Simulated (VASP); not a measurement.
Write the native input for VASP 6.6.1 that does the following.

* Task: single point
* Functional: PBEsol
* Potentials or basis: VASP PAW PBE potentials, release 64 (Mg, S)
* Cutoff: 600 eV
* k mesh: 6 × 6 × 6
* Occupations: gaussian, width 0.02 eV
* Spin: no spin polarisation
* Dipole correction: no
* Further INCAR settings: ALGO = Normal; EDIFF = 1e-06; NBANDS = 11

The structure of MgS lies in POSCAR:

```
MgS
1.0
    0.0000000000      2.5652979388      2.5652979388
    2.5652979388      0.0000000000      2.5652979388
    2.5652979388      2.5652979388      0.0000000000
Mg S
1 1
Direct
    0.0000000000      0.0000000000      0.0000000000
    0.5000000000      0.5000000000      0.5000000000
```

This cell differs from its parent crystal: strained cell.

One way to write it, as run:

INCAR

```
SYSTEM = MgS
PREC = Accurate
ENCUT = 600
EDIFF = 1E-6
ISMEAR = 0
SIGMA = 0.02
LREAL = .FALSE.
LASPH = .TRUE.
NELM = 120
ALGO = Normal
ISIF = 2
LWAVE = .FALSE.
LCHARG = .TRUE.
GGA = PS
LELF = .TRUE.
LVHAR = .TRUE.
NBANDS = 11
GGA_COMPAT = .FALSE.
```

KPOINTS

```
Automatic mesh
0
G
  6 6 6
  0 0 0
```

Potentials or basis: VASP PAW PBE potentials, release 64 (Mg, S).

Run with:

```bash
$ cat potpaw_PBE.64/Mg/POTCAR potpaw_PBE.64/S/POTCAR > POTCAR
$ mpirun -np 1 vasp_std > vasp.out
```

It gave:

```
Pressure               : 2.3 GPa
Band gap on the k mesh : 2.79 eV (least direct gap 3.93 eV)
```

Caveat: the cell differs from its parent crystal (strained cell); the PAW data sets were made with another functional, which shifts forces and pressure a little.

Wall time 12 s on 1 thread of Intel Xeon 8481C, on a shared host, peak memory 0.17 GiB.
